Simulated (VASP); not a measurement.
# SnSe (Fm-3m) in VASP: elastic constants with LDA

Aim: the elastic constants of SnSe with LDA.

Program: VASP 6.6.1. These are calculated values, not measurements. Logs are shortened: lines on timing, memory, paths and dates and some standing lists are left out, and cuts for length are marked.

## Step 1: The cell of the first run

It takes space group Fm-3m (No. 225, cubic). The conventional cell has a = 5.881 Å, b = 5.881 Å, c = 5.881 Å, α = 90.00°, β = 90.00°, γ = 90.00°. Sn (site symmetry m-3m) has 6 Se at 2.94 Å within 3.9 Å. Within 3.9 Å of Se (site symmetry m-3m) lie 6 Sn at 2.94 Å.

## Step 2: Elastic constants, LDA

INCAR reads:

```
SYSTEM = SnSe
PREC = Accurate ; ENCUT = 600
EDIFF = 1E-8 ; ISMEAR = 0
SIGMA = 0.01 ; LREAL = .FALSE.
LASPH = .TRUE. ; NELM = 80
ALGO = Normal ; ISIF = 3
LWAVE = .FALSE. ; LCHARG = .TRUE.
IBRION = 6 ; NFREE = 2
POTIM = 0.015 ; NSW = 1
```

KPOINTS reads:

```
regular mesh
0
G
  8 8 8
  0 0 0
```

POSCAR reads:

```
SnSe
1.0
    0.0000000000      2.9404000000      2.9404000000
    2.9404000000      0.0000000000      2.9404000000
    2.9404000000      2.9404000000      0.0000000000
Sn Se
1 1
Direct
    0.0000000000      0.0000000000      0.0000000000
    0.5000000000      0.5000000000      0.5000000000
```

Potentials or basis: VASP PAW LDA potentials, release 64 (Sn_d, Se).

Run with:

```sh
cat potpaw_LDA.64/Sn_d/POTCAR potpaw_LDA.64/Se/POTCAR > POTCAR
mpirun -np 1 vasp_std > vasp.out
```

OUTCAR:

```text
SYSTEM = SnSe
   PREC = Accurate
   ENCUT = 600
   EDIFF = 1E-8
   ISMEAR = 0
   LREAL = .FALSE.
   LASPH = .TRUE.
   NELM = 80
   ISIF = 3
   IBRION = 6
   NFREE = 2
   POTIM = 0.015
   NSW = 1

 ion  position               nearest neighbor table
   1  0.000  0.000  0.000-   2 2.94   2 2.94   2 2.94   2 2.94   2 2.94   2 2.94
   2  0.500  0.500  0.500-   1 2.94   1 2.94   1 2.94   1 2.94   1 2.94   1 2.94

  LATTYP: Found a face centered cubic cell.
 ALAT       =     5.8808000000

  Lattice vectors:

 A1 = (   0.0000000000,   2.9404000000,   2.9404000000)
 A2 = (   2.9404000000,   0.0000000000,   2.9404000000)
 A3 = (   2.9404000000,   2.9404000000,   0.0000000000)

Analysis of symmetry for initial positions (statically):
=====================================================================
 Subroutine PRICEL returns:
 Original cell was already a primitive cell.

 Routine SETGRP: Setting up the symmetry group for a
 face centered cubic supercell.

 Subroutine GETGRP returns: Found 48 space group operations
 (whereof 48 operations were pure point group operations)
 out of a pool of 48 trial point group operations.

The static configuration has the point symmetry O_h .

Analysis of symmetry for dynamics (positions and initial velocities):
=====================================================================
 Subroutine PRICEL returns:
 Original cell was already a primitive cell.

 Routine SETGRP: Setting up the symmetry group for a
 face centered cubic supercell.

 Subroutine GETGRP returns: Found 48 space group operations
 (whereof 48 operations were pure point group operations)
 out of a pool of 48 trial point group operations.

The dynamic configuration has the point symmetry O_h .

 Subroutine INISYM returns: Found 48 space group operations
 (whereof 48 operations are pure point group operations),
 and found     1 'primitive' translations

----------------------------------------------------------------------------------------

                                     Primitive cell

  volume of cell :      50.8451

  direct lattice vectors                    reciprocal lattice vectors
     0.000000000  2.940400000  2.940400000    -0.170044892  0.170044892  0.170044892
     2.940400000  0.000000000  2.940400000     0.170044892 -0.170044892  0.170044892
     2.940400000  2.940400000  0.000000000     0.170044892  0.170044892 -0.170044892

  length of vectors
     4.158353559  4.158353559  4.158353559     0.294526392  0.294526392  0.294526392

  position of ions in fractional coordinates (direct lattice)
     0.000000000  0.000000000  0.000000000
     0.500000000  0.500000000  0.500000000

  ion indices of the primitive-cell ions
   primitive index   ion index
                 1           1
                 2           2

----------------------------------------------------------------------------------------

 KPOINTS: regular mesh

Automatic generation of k-mesh.
 Grid dimensions read from file:
 generate k-points for:    8    8    8

 Generating k-lattice:

  Cartesian coordinates                     Fractional coordinates (reciprocal lattice)
    -0.021255611  0.021255611  0.021255611     0.125000000  0.000000000  0.000000000
     0.021255611 -0.021255611  0.021255611     0.000000000  0.125000000  0.000000000
     0.021255611  0.021255611 -0.021255611     0.000000000  0.000000000  0.125000000

  Length of vectors
     0.036815799  0.036815799  0.036815799
[... 111 lines left out ...]
  -------------------------------------------------------------------------------------
  Total        0.1602428      0.1602428      0.1602428      0.0000000      0.0000000      0.0000000
  in kB        5.0494014      5.0494014      5.0494014      0.0000000      0.0000000      0.0000000
  external PRESSURE =       5.0494014 kB  Pullay stress =       0.0000000 kB
[... 89 lines left out ...]
  FREE ENERGIE OF THE ION-ELECTRON SYSTEM (eV)
  ---------------------------------------------------
  free  energy   TOTEN  =        -9.5005341023 eV

  energy  without entropy=       -9.5005341023  energy(sigma->0) =       -9.50053410

[... ionic steps 4 to 14 ...]

--------------------------------------- Ionic step       15  -------------------------------------------

 number of electron      20.0000001 magnetization

------------------------ aborting loop because EDIFF is reached ----------------------------------------
[... 67 lines left out ...]
--------------------------------------- Ionic step       17  -------------------------------------------

 number of electron      20.0000002 magnetization

 Free energy of the ion-electron system (eV)
  ---------------------------------------------------
  ext. energy  EPLUGINS =         0.00000000
  ---------------------------------------------------
  free energy    TOTEN  =        -9.50908163 eV

  energy without entropy =       -9.50908163  energy(sigma->0) =       -9.50908163

 E-fermi :   6.1705     XC(G=0): -10.1965

 val. band max:        6.1279034594   @ k =   0.0000  -0.2500   0.1250
 cond. band min:       6.8857781362   @ k =  -0.3750   0.1250   0.0000
 fundamental gap:      0.7578746768
 Fermi energy:         6.1704743446

 k-point     1 :       0.0000    0.0000    0.0000
  band No.  band energies     occupation
      1     -15.2569      2.00000
      2     -15.2569      2.00000
      3     -15.2515      2.00000
      4     -15.2515      2.00000
      5     -15.2515      2.00000
      6      -8.1262      2.00000
      7       1.2937      2.00000
      8       3.8685      2.00000
      9       3.8693      2.00000
     10       3.8693      2.00000
     11      10.7221      0.00000
     12      10.7221      0.00000
     13      10.7252      0.00000
     14      12.0247      0.00000
[... 377 lines left out ...]
      1     -15.2766      2.00000
      2     -15.2613      2.00000
      3     -15.2452      2.00000
      4     -15.2399      2.00000
      5     -15.2325      2.00000
      6      -6.8440      2.00000
      7      -1.7783      2.00000
      8       2.1786      2.00000
      9       2.7809      2.00000
     10       5.4670      2.00000
     11       7.1896      0.00000
     12       9.4393      0.00000
     13      10.4509      0.00000
     14      13.4553      0.00000

 [... further k-points ...]

------------------------ aborting loop because EDIFF is reached ----------------------------------------

  FORCE on cell =-STRESS in cart. coord.  units (eV):
  Direction    XX          YY          ZZ          XY          YZ          ZX
  --------------------------------------------------------------------------------------
  -------------------------------------------------------------------------------------
  Total        0.1655357      0.1629503      0.1629503      0.0000000      0.0000000      0.0000000
  in kB        5.2161858      5.1347166      5.1347166      0.0000000      0.0000000      0.0000000
  external PRESSURE =       5.1618730 kB  Pullay stress =       0.0000000 kB
[... 17 lines left out ...]
  FREE ENERGIE OF THE ION-ELECTRON SYSTEM (eV)
  ---------------------------------------------------
  free  energy   TOTEN  =        -9.5090816263 eV

  energy  without entropy=       -9.5090816263  energy(sigma->0) =       -9.50908163

 INTERNAL STRAIN TENSORS FROM STRAINED CELLS
 ============================================

 INTERNAL STRAIN TENSOR FOR ION    1 for displacements in x,y,z  (eV/Angst):
          X           Y           Z          XY          YZ          ZX
  --------------------------------------------------------------------------------
  x    -0.00000     0.00000    -0.00000     0.00000    -0.00000    -0.00000
  y    -0.00000     0.00000     0.00000     0.00000    -0.00000     0.00000
  z     0.00000     0.00000     0.00000     0.00000     0.00000     0.00000

 INTERNAL STRAIN TENSORS FROM DISPLACED ATOMS
 ============================================

 INTERNAL STRAIN TENSOR FOR ION    1 for displacements in x,y,z  (eV/Angst):
          X           Y           Z          XY          YZ          ZX
  --------------------------------------------------------------------------------
  x     0.00000     0.00000     0.00000     0.00000     0.00000     0.00000
  y     0.00000     0.00000     0.00000     0.00000     0.00000     0.00000
  z     0.00000     0.00000     0.00000     0.00000     0.00000     0.00000

 INTERNAL STRAIN TENSOR FOR ION    2 for displacements in x,y,z  (eV/Angst):
          X           Y           Z          XY          YZ          ZX
  --------------------------------------------------------------------------------
  x     0.00000     0.00000     0.00000     0.00000     0.00000     0.00000
  y     0.00000     0.00000     0.00000     0.00000     0.00000     0.00000
  z     0.00000     0.00000     0.00000     0.00000     0.00000     0.00000

 Eigenvectors and eigenvalues of the dynamical matrix
 ----------------------------------------------------

   1 f  =    1.642830 THz    10.322204 2PiTHz   54.798904 cm-1     6.794195 meV
             X         Y         Z           dx          dy          dz
      0.000000  0.000000  0.000000     0.633705   -0.000000   -0.000000
      2.940400  2.940400  2.940400    -0.773575   -0.000000   -0.000000
[... 21 lines left out ...]
   6 f/i=    0.003567 THz     0.022413 2PiTHz    0.118986 cm-1     0.014752 meV
             X         Y         Z           dx          dy          dz
      0.000000  0.000000  0.000000    -0.033685    0.466996    0.615791
      2.940400  2.940400  2.940400    -0.027594    0.382558    0.504450

--------------------------------------------------------------------------------------------------------

 ELASTIC MODULI CONTR FROM IONIC RELAXATION (kBar)
 Direction    XX          YY          ZZ          XY          YZ          ZX
 --------------------------------------------------------------------------------
 XX           0.0000      0.0000      0.0000      0.0000      0.0000      0.0000
 YY           0.0000      0.0000      0.0000      0.0000      0.0000      0.0000
 ZZ           0.0000      0.0000      0.0000      0.0000      0.0000      0.0000
 XY           0.0000      0.0000      0.0000      0.0000      0.0000      0.0000
 YZ           0.0000      0.0000      0.0000      0.0000      0.0000      0.0000
 ZX           0.0000      0.0000      0.0000      0.0000      0.0000      0.0000
 --------------------------------------------------------------------------------

 TOTAL ELASTIC MODULI (kBar)
 Direction    XX          YY          ZZ          XY          YZ          ZX
 --------------------------------------------------------------------------------
 XX        1628.0827    122.9318    122.9318     -0.0000     -0.0000      0.0000
 YY         122.9318   1628.0827    122.9318     -0.0000     -0.0000      0.0000
 ZZ         122.9318    122.9318   1628.0827     -0.0000     -0.0000      0.0000
 XY          -0.0000     -0.0000     -0.0000    193.5818      0.0000      0.0000
 YZ          -0.0000     -0.0000     -0.0000      0.0000    193.5818     -0.0000
 ZX           0.0000      0.0000      0.0000      0.0000     -0.0000    193.5818
 --------------------------------------------------------------------------------
```

Wall time 8 min (1 thread of Intel Xeon 6975P-C (Granite Rapids), shared host); peak memory 0.36 GiB.

Results:

- Elastic constants C11, C12, C44: 163, 13, 19 GPa
- Voigt bulk modulus: 63 GPa
- Highest phonon frequency at Γ, LO-TO splitting left out: 55 cm⁻¹

Phonon frequencies in cm⁻¹ (negative: imaginary):
```tsv
q point	frequencies
(0.000, 0.000, 0.000)	0 0 0 55 55 55
```

Elastic tensor in Voigt notation (GPa, in the Cartesian axes of the cell as first typed):
```
163  13  13   0   0   0
 13 163  13   0   0   0
 13  13 163   0   0   0
  0   0   0  19   0   0
  0   0   0   0  19   0
  0   0   0   0   0  19
```

Clamped-ion elastic tensor (GPa):
```
163  13  13   0   0   0
 13 163  13   0   0   0
 13  13 163   0   0   0
  0   0   0  19   0   0
  0   0   0   0  19   0
  0   0   0   0   0  19
```

Pressure term: the cell is under a pressure of 0.50 GPa, the mean of the first three numbers on the first "in kB" line of OUTCAR. VASP's IBRION = 6 tables leave the pressure out of the nine constants of the upper-left block (C11, C12, …, C33). This is a convention, and it matters only for a stressed cell: the moduli and the test of stability need the slopes of stress against strain, which include it. So 0.50 GPa was added to those nine, and the others, such as C44, are unchanged. The table in the OUTCAR excerpt is as VASP printed it.

Caveat: spin-orbit coupling is left out, which moves the levels of the heavy elements.
